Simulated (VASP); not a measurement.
Set up this calculation in VASP 6.6.1, as the native input.

| Quantity | Value |
| --- | --- |
| Task | single point |
| Functional | PBE |
| Potentials or basis | VASP PAW PBE potentials, release 64 (Hg, Te) |
| Cutoff | 500 eV |
| k mesh | 12 × 12 × 12 |
| Occupations | gaussian, width 0.1 eV |
| Spin | no spin polarisation |
| Dipole correction | no |
| Further INCAR settings | ALGO = Normal; EDIFF = 1e-06; NBANDS = 16 |

The structure of HgTe lies in POSCAR:

```
HgTe
1.0
    0.0000000000      3.2228627124      3.2228627124
    3.2228627124      0.0000000000      3.2228627124
    3.2228627124      3.2228627124      0.0000000000
Hg Te
1 1
Direct
    0.0000000000      0.0000000000      0.0000000000
    0.2500000000      0.2500000000      0.2500000000
```

These files were run (other wordings do the same):

INCAR

```
  ALGO = Normal
  EDIFF = 1E-6
  ENCUT = 500
  GGA = PE
  GGA_COMPAT = F
  ISIF = 2
  ISMEAR = 0
  LASPH = T
  LCHARG = F
  LREAL = F
  LWAVE = F
  NBANDS = 16
  NELM = 120
  PREC = Accurate
  SIGMA = 0.1
```

KPOINTS

```
k-points
0
Gamma
  12 12 12
```

Potentials or basis: VASP PAW PBE potentials, release 64 (Hg, Te).

Launch:

```console
$ cat potpaw_PBE.64/Hg/POTCAR potpaw_PBE.64/Te/POTCAR > POTCAR
$ mpirun -np 1 vasp_std > vasp.out
```

It gave:

```json
{"Pressure": "4.2 GPa", "Band gap on the k mesh": "zero (filled and empty bands touch)"}
```

Caveat: the cell stands under pressure; semilocal functionals underestimate gaps, and a narrow one can read as zero; spin-orbit coupling is left out, which moves the levels of the heavy elements.

It took 2 min on 1 thread of Intel Xeon 8481C, on a shared host, peak memory 0.25 GiB.
